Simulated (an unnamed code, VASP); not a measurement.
## Two plane-wave programs on WS2

File POSCAR:

```
WS2
1.0
    3.0530985890      0.0000000000      0.0000000000
   -1.5265492945      2.6440609383      0.0000000000
    0.0000000000      0.0000000000     30.8325707176
W S
1 2
Direct
    0.3333333333      0.6666666667      0.2918991116
    0.6666666667      0.3333333333      0.3439514108
    0.6666666667      0.3333333333      0.2398468124
```

File INCAR.step1:

```
  ALGO = Normal
  DIPOL = 0.5 0.5 0.292
  EDIFF = 1E-4
  ENCUT = 520
  GGA = PE
  IDIPOL = 3
  ISMEAR = 0
  LASPH = T
  LCHARG = F
  LDIPOL = T
  LREAL = F
  LWAVE = T
  NBANDS = 20
  NELM = 80
  PREC = Accurate
  SIGMA = 0.01
```

File INCAR.step2:

```
  ALGO = Normal
  DIPOL = 0.5 0.5 0.292
  EDIFF = 1E-6
  ENCUT = 520
  IDIPOL = 3
  ISIF = 2
  ISMEAR = 0
  ISTART = 1
  LASPH = T
  LCHARG = F
  LDIPOL = T
  LMIXTAU = T
  LREAL = F
  LWAVE = F
  METAGGA = R2SCAN
  NBANDS = 20
  NELM = 80
  PREC = Accurate
  SIGMA = 0.01
```

KPOINTS

```
k-points
0
Gamma
  12 12 1
```

Input for the unnamed code:

```yaml
crystal:
  lattice:
    - [3.053098589, 0.0, 0.0]
    - [-1.5265492945, 2.6440609383, 0.0]
    - [0.0, 0.0, 30.8325707176]
  atoms:
    - { symbol: W, position: [0.3333333333, 0.6666666667, 0.2918991116] }
    - { symbol: S, position: [0.6666666667, 0.3333333333, 0.3439514108] }
    - { symbol: S, position: [0.6666666667, 0.3333333333, 0.2398468124] }
  periodic: [true, true, false]
kpoints:
  mp_grid: { grid: [12, 12, 1] }
  band_path:
    path:
      - [0.0, 0.0, 0.0]
      - [0.5, 0.0, 0.0]
      - [0.3333333333, 0.3333333333, 0.0]
      - [0.166667, 0.169271, 0.0]
    npoints: 1
hamiltonian:
  xc: r2scan
scf:
  occupations: { method: fixed }
  n_extra_bands: 4
output:
  forces: true
  stress: true
  eigenvalues: true
```

Change from the starting cell: hydrostatic strain -4.0%.

Alike in both runs: task single point; functional r2SCAN; k mesh 12 × 12 × 1; no spin polarisation.

```csv
,VASP,unnamed code
version,VASP 6.6.1,unnamed code
potentials or method,"VASP PAW PBE potentials, release 64 (W_sv, S)","plane waves, PAW"
plane-wave cutoff (eV),520,500
occupations,"gaussian, width 0.01 eV",fixed
valence electrons in the cell,26,26
```

```csv
,VASP,unnamed code,unnamed code less VASP
gap on the k mesh at the Fermi level (eV),2.00,2.00,+0.007
rms of the force components (eV/Å),0.013,0.000,-0.0129
```

VASP's potentials were made for PBE, not for r2SCAN. Atom by atom the forces differ by 0.013 eV/Å (rms over components).

Neither program's run includes spin-orbit coupling.

How long it took:

- unnamed code: 9 s of wall time on 2 threads of an AMD EPYC 7R13 (Zen 3), started by `dft run input.yaml --threads 2 --pin off --max-ram 20275MiB --backend cpu --events-out ev --progress --plain --runs-dir out`.

Each run was timed once on a shared host, so it is rough. A run may also have computed things that aren't shown. The unnamed code was a development build. These times show the scale of the cost.
